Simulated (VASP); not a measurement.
# Bi6Te (P-1) in VASP: single point with PBE

Aim: the single point of Bi6Te with PBE.

Program: VASP 6.6.1. These are calculated values, not measurements. Logs are shortened: lines on timing, memory, paths and dates and some standing lists are left out, and cuts for length are marked.

## (1) The cell of the first run

The typed cell holds 7 atoms: a = 4.572 Å, b = 4.648 Å, c = 13.694 Å, α = 86.54°, β = 80.58°, γ = 60.75°.

## (2) Single point, PBE

The input, INCAR:

```
  PREC = Accurate
  ENCUT = 520
  EDIFF = 1E-7
  ISMEAR = 0
  SIGMA = 0.1
  LREAL = False
  LASPH = True
  NELM = 60
  ALGO = Fast
  ISIF = 2
  LWAVE = False
  LCHARG = False
  GGA = PE
  NBANDS = 57
  KPAR = 4
```

The input, KPOINTS:

```
regular mesh
0
Gamma
  8 8 4
```

The input, POSCAR:

```
Bi6Te
1.0
    4.5720645146      0.0018541545      0.0013872215
    2.2694920759      4.0564584718      0.0081909813
    2.2384419194     -0.3336847811     13.5057702535
Bi Te
6 1
Direct
    0.3094724305      0.8173128864      0.5651843412
    0.8358914147      0.6051183125      0.7226155994
    0.6905275695      0.1826871136      0.4348156588
    0.1641085853      0.3948816875      0.2773844006
    0.5499486015      0.7516946199      0.1465060544
    0.4500513985      0.2483053801      0.8534939456
    0.0000000000      0.0000000000      0.0000000000
```

Potentials or basis: VASP PAW PBE potentials, release 64 (Bi_d, Te).

Run with:

```console
cat potpaw_PBE.64/Bi_d/POTCAR potpaw_PBE.64/Te/POTCAR > POTCAR
mpirun -np 4 vasp_std > vasp.out
```

OUTCAR:

```text
PREC = Accurate
   ENCUT = 520
   EDIFF = 1E-7
   ISMEAR = 0
   LREAL = False
   LASPH = True
   NELM = 60
   ISIF = 2
   GGA = PE

 ion  position               nearest neighbor table
   1  0.309  0.817  0.565-   3 3.09   2 3.25   2 3.26   3 3.26   3 3.27   2 3.80
   2  0.836  0.605  0.723-   6 3.12   1 3.25   6 3.25   6 3.25   1 3.26   1 3.80
   3  0.691  0.183  0.435-   1 3.09   4 3.25   4 3.26   1 3.26   1 3.27   4 3.80
   4  0.164  0.395  0.277-   5 3.12   3 3.25   5 3.25   5 3.25   3 3.26   3 3.80
   5  0.550  0.752  0.147-   4 3.12   7 3.20   7 3.21   4 3.25   4 3.25   7 3.60
   6  0.450  0.248  0.853-   2 3.12   7 3.20   7 3.21   2 3.25   2 3.25   7 3.60
   7  0.000  0.000  0.000-   5 3.20   6 3.20   6 3.21   5 3.21   6 3.60   5 3.60

  Warning from LATTYP: Got some problem with cell dimensions!
  Tried to take original basis but could not verify dimensions!
  LATTYP: Found a triclinic cell.
 ALAT       =     4.6481734809
 B/A-ratio  =     0.9836261748
 C/A-ratio  =     3.0535917527
 COS(alpha) =     0.0020245144
 COS(beta)  =     0.2693216765
 COS(gamma) =     0.4886089848

  Lattice vectors:

 A1 = (   2.2694920759,   4.0564584718,   0.0081909813)
 A2 = (   4.5720645146,   0.0018541545,   0.0013872215)
 A3 = (   0.0310501565,   4.3901432529, -13.4975792722)

Analysis of symmetry for initial positions (statically):
=====================================================================
 Subroutine PRICEL returns:
 Original cell was already a primitive cell.

 Routine SETGRP: Setting up the symmetry group for a
 triclinic supercell.

 Subroutine GETGRP returns: Found  2 space group operations
 (whereof  2 operations were pure point group operations)
 out of a pool of  2 trial point group operations.

The static configuration has the point symmetry S_2 .

Analysis of symmetry for dynamics (positions and initial velocities):
=====================================================================
 Subroutine PRICEL returns:
 Original cell was already a primitive cell.

 Routine SETGRP: Setting up the symmetry group for a
 triclinic supercell.

 Subroutine GETGRP returns: Found  2 space group operations
 (whereof  2 operations were pure point group operations)
 out of a pool of  2 trial point group operations.

The dynamic configuration has the point symmetry S_2 .

 Subroutine INISYM returns: Found  2 space group operations
 (whereof  2 operations are pure point group operations),
 and found     1 'primitive' translations

----------------------------------------------------------------------------------------

                                     Primitive cell

  volume of cell :     250.4253

  direct lattice vectors                    reciprocal lattice vectors
     4.572064515  0.001854154  0.001387222     0.218781099 -0.122323502 -0.039282934
     2.269492076  4.056458472  0.008190981    -0.000101845  0.246565103  0.006108722
     2.238441919 -0.333684781 13.505770253    -0.000022410 -0.000136973  0.074042756

  length of vectors
     4.572065101  4.648173481 13.694078936     0.253715111  0.246640785  0.074042887

  position of ions in fractional coordinates (direct lattice)
     0.309472431  0.817312886  0.565184341
     0.835891415  0.605118312  0.722615599
     0.690527569  0.182687114  0.434815659
     0.164108585  0.394881688  0.277384401
     0.549948601  0.751694620  0.146506054
     0.450051399  0.248305380  0.853493946
     0.000000000  0.000000000  0.000000000

  ion indices of the primitive-cell ions
   primitive index   ion index
                 1           1
                 2           2
                 3           3
                 4           4
                 5           5
                 6           6
                 7           7

----------------------------------------------------------------------------------------

 KPOINTS: regular mesh

Automatic generation of k-mesh.
 Grid dimensions read from file:
 generate k-points for:    8    8    4

 Generating k-lattice:

  Cartesian coordinates                     Fractional coordinates (reciprocal lattice)
     0.027347637 -0.015290438 -0.004910367     0.125000000  0.000000000  0.000000000
    -0.000012731  0.030820638  0.000763590     0.000000000  0.125000000  0.000000000
    -0.000005602 -0.000034243  0.018510689     0.000000000  0.000000000  0.250000000

  Length of vectors
     0.031714389  0.030830098  0.018510722

  Shift w.r.t. Gamma in fractional coordinates (k-lattice)
     0.000000000  0.000000000  0.000000000

 Subroutine IBZKPT returns following result:
 ===========================================

 Found    132 irreducible k-points:

 Following reciprocal coordinates:
            Coordinates               Weight
  0.000000  0.000000  0.000000      1.000000
  0.125000 -0.000000  0.000000      2.000000
  0.250000 -0.000000  0.000000      2.000000
  0.375000 -0.000000  0.000000      2.000000
  0.500000 -0.000000  0.000000      1.000000
  0.000000  0.125000 -0.000000      2.000000
[... 16 lines left out ...]
  0.125000  0.375000  0.000000      2.000000
  0.250000  0.375000  0.000000      2.000000
 [... further k-points ...]
   k-points           NKPTS =    132   k-points in BZ     NKDIM =    132   number of bands    NBANDS=     57
   number of dos      NEDOS =    301   number of ions     NIONS =      7
   total plane-waves  NPLWV = 139968
   dimension x,y,z NGX =    36 NGY =   36 NGZ =  108
   dimension x,y,z NGXF=    72 NGYF=   72 NGZF=  216
   ions per type =               6   1
   NGX,Y,Z   is equivalent  to a cutoff of  13.09, 12.88, 13.11 a.u.
   NGXF,Y,Z  is equivalent  to a cutoff of  26.18, 25.75, 26.22 a.u.
 SYSTEM =  unknown system
   PREC   = accura    normal or accurate (medium, high low for compatibility)
   ISTART =      0    job   : 0-new  1-cont  2-samecut
   ICHARG =      2    charge: 1-file 2-atom 10-const
   ISPIN  =      1    spin polarized calculation?
   LNONCOLLINEAR =      F non collinear calculations
   LSORBIT =      F    spin-orbit coupling
   LASPH  =      T    aspherical Exc in radial PAW
   ENCUT  =  520.0 eV  38.22 Ry    6.18 a.u.   8.50  8.64 25.46*2*pi/ulx,y,z
   NELM   =     60;   NELMIN=  2; NELMDL= -5     # of ELM steps
   EDIFF  = 0.1E-06   stopping-criterion for ELM
   LREAL  =      F    real-space projection
   EDIFFG = 0.1E-05   stopping-criterion for IOM
   NSW    =      0    number of steps for IOM
   IBRION =     -1    ionic relax: 0-MD 1-quasi-New 2-CG
   NFREE  =      0    steps in history (QN), initial steepest desc. (CG)
   ISIF   =      2    stress and relaxation
   ISYM   =      2    0-nonsym 1-usesym 2-fastsym
   POTIM  = 0.5000    time-step for ionic-motion
   TEBEG  =    0.0;   TEEND  =   0.0 temperature during run
   PSTRESS=    0.0 pullay stress
   NELECT =      96.0000    total number of electrons
   NUPDOWN=      -1.0000    fix difference up-down
   EMIN   =  10.00;   EMAX   =-10.00  energy-range for DOS
   EFERMI =   0.00;   METHOD = LEGACY
   ISMEAR =     0;   SIGMA  =   0.10  broadening in eV -4-tet -1-fermi 0-gaus
   EFERMI_NEDOS =   21; number of points for ismear=-14 and -15
   IALGO  =     68    algorithm
   IMIX   =      4    mixing-type and parameters
     AMIX     =   0.40;   BMIX     =  1.00
     AMIX_MAG =   1.60;   BMIX_MAG =  1.00
  volume/ion in A,a.u.               =      35.78       241.42
  Fermi-wavevector in a.u.,A,eV,Ry     =   1.189248  2.247353 19.242872  1.414311
  Thomas-Fermi vector in A             =   2.325360
   LORBIT       =      0    0 simple, 1 ext, 2 COOP (PROOUT), +10 PAW based schemes
   GGA     = PE    functional components
   LHFCALC =     F    Hartree Fock is set to
   AEXX    =    0.0000 exact exchange contribution
   IVDW    =     0    specifies the selected vdW correction
   LEPSILON=     F    determine dielectric tensor
   LRPA    =     F    only Hartree local field effects (RPA)
 non-spin polarized calculation
 RMM-DIIS sequential band-by-band and
 Gauss-broadening in eV      SIGMA  =   0.10
  energy-cutoff  :      520.00
  volume of cell :      250.43
 maximum number of plane-waves:      6774
 NGX is ok and might be reduce to    36

 number of electron      96.0000011 magnetization

 Free energy of the ion-electron system (eV)
  ---------------------------------------------------
  ext. energy  EPLUGINS =         0.00000000
  ---------------------------------------------------
  free energy    TOTEN  =       -26.44497620 eV

  energy without entropy =      -26.42651854  energy(sigma->0) =      -26.43574737

 E-fermi :   5.9188     XC(G=0):  -9.3825

 val. band max:        5.9058956607   @ k =   0.0000  -0.0000   0.2500
 cond. band min:       5.9190973874   @ k =  -0.1250   0.1250  -0.0000
 fundamental gap:      0.0132017267
 Fermi energy:         5.9187789583

 k-point     1 :       0.0000    0.0000    0.0000
  band No.  band energies     occupation
      1     -16.9333      2.00000
      2     -16.9134      2.00000
      3     -16.9116      2.00000
      4     -16.8966      2.00000
      5     -16.8760      2.00000
      6     -16.8673      2.00000
[... 49 lines left out ...]
     56       8.1846      0.00000
     57       9.0031      0.00000

 k-point     2 :       0.1250   -0.0000    0.0000
  band No.  band energies     occupation
      1     -16.9245      2.00000
      2     -16.9151      2.00000
      3     -16.9022      2.00000
      4     -16.8962      2.00000
      5     -16.8761      2.00000
      6     -16.8630      2.00000
[... 49 lines left out ...]
     56       8.5691      0.00000
     57       8.6400      0.00000

 k-point     3 :       0.2500   -0.0000    0.0000
  band No.  band energies     occupation
      1     -16.9133      2.00000
      2     -16.9020      2.00000
      3     -16.8940      2.00000
      4     -16.8868      2.00000
      5     -16.8745      2.00000
      6     -16.8556      2.00000
[... 1194 lines left out ...]
      1     -16.9196      2.00000
      2     -16.9062      2.00000
      3     -16.8801      2.00000
      4     -16.8682      2.00000
      5     -16.8624      2.00000
      6     -16.8597      2.00000
[... 49 lines left out ...]
     56       9.6815      0.00000
     57       9.8787      0.00000

 k-point    24 :       0.2500    0.3750    0.0000
  band No.  band energies     occupation
      1     -16.9105      2.00000
      2     -16.9049      2.00000
      3     -16.8837      2.00000
      4     -16.8731      2.00000
      5     -16.8623      2.00000
      6     -16.8566      2.00000
[... 49 lines left out ...]
     56       9.5913      0.00000
     57      10.3860      0.00000

 [... further k-points ...]

------------------------ aborting loop because EDIFF is reached ----------------------------------------

  FORCE on cell =-STRESS in cart. coord.  units (eV):
  Direction    XX          YY          ZZ          XY          YZ          ZX
  --------------------------------------------------------------------------------------
  -------------------------------------------------------------------------------------
  Total       -0.0612420     -0.0794902     -0.0343512     -0.0024642     -0.0198376     -0.0053818
  in kB       -0.3918155     -0.5085646     -0.2197727     -0.0157655     -0.1269176     -0.0344321
  external PRESSURE =      -0.3733843 kB  Pullay stress =       0.0000000 kB

 VOLUME and BASIS-vectors are now :
 -----------------------------------------------------------------------------
  energy-cutoff  :      520.00
  volume of cell :      250.43
      direct lattice vectors                 reciprocal lattice vectors
     4.572064515  0.001854154  0.001387222     0.218781099 -0.122323502 -0.039282934
     2.269492076  4.056458472  0.008190981    -0.000101845  0.246565103  0.006108722
     2.238441919 -0.333684781 13.505770253    -0.000022410 -0.000136973  0.074042756

 POSITION                                       TOTAL-FORCE (eV/Angst)
 -----------------------------------------------------------------------------------
      4.53495      3.12738      7.64037        -0.000646     -0.001106     -0.005189
      6.81259      2.21506      9.76560         0.001289      0.004934      0.001642
      4.54505      0.59725      5.87497         0.000646      0.001106      0.005189
      2.26740      1.50957      3.74975        -0.001289     -0.004934     -0.001642
      4.54831      3.00135      1.98560         0.001849      0.004876     -0.000768
      4.53169      0.72328     11.52975        -0.001849     -0.004876      0.000768
      0.00000      0.00000      0.00000         0.000000      0.000000      0.000000
 -----------------------------------------------------------------------------------
    total drift:                               -0.000000      0.000000     -0.000000

  FREE ENERGIE OF THE ION-ELECTRON SYSTEM (eV)
  ---------------------------------------------------
  free  energy   TOTEN  =       -26.4449762050 eV

  energy  without entropy=      -26.4265185416  energy(sigma->0) =      -26.43574737
```

Run time: 18 min. Hardware: 4 MPI ranks of Oxide Virtual Turin-like, shared host; peak memory 1.3 GiB.

What came out:

```yaml
Free_energy: -26.4450 eV
Pressure: 0.0 GPa
Largest_force: 0.005 eV/Å
Band_gap_on_the_k_mesh: zero (bands 48 and 49 overlap by 1.16 eV)
```

Forces on the atoms (eV/Å):
```
Bi  -0.001 -0.001 -0.005
Bi   0.001  0.005  0.002
Bi   0.001  0.001  0.005
Bi  -0.001 -0.005 -0.002
Bi   0.002  0.005 -0.001
Bi  -0.002 -0.005  0.001
Te   0.000  0.000  0.000
```

Caveat: spin-orbit coupling is left out, which moves the levels of the heavy elements.
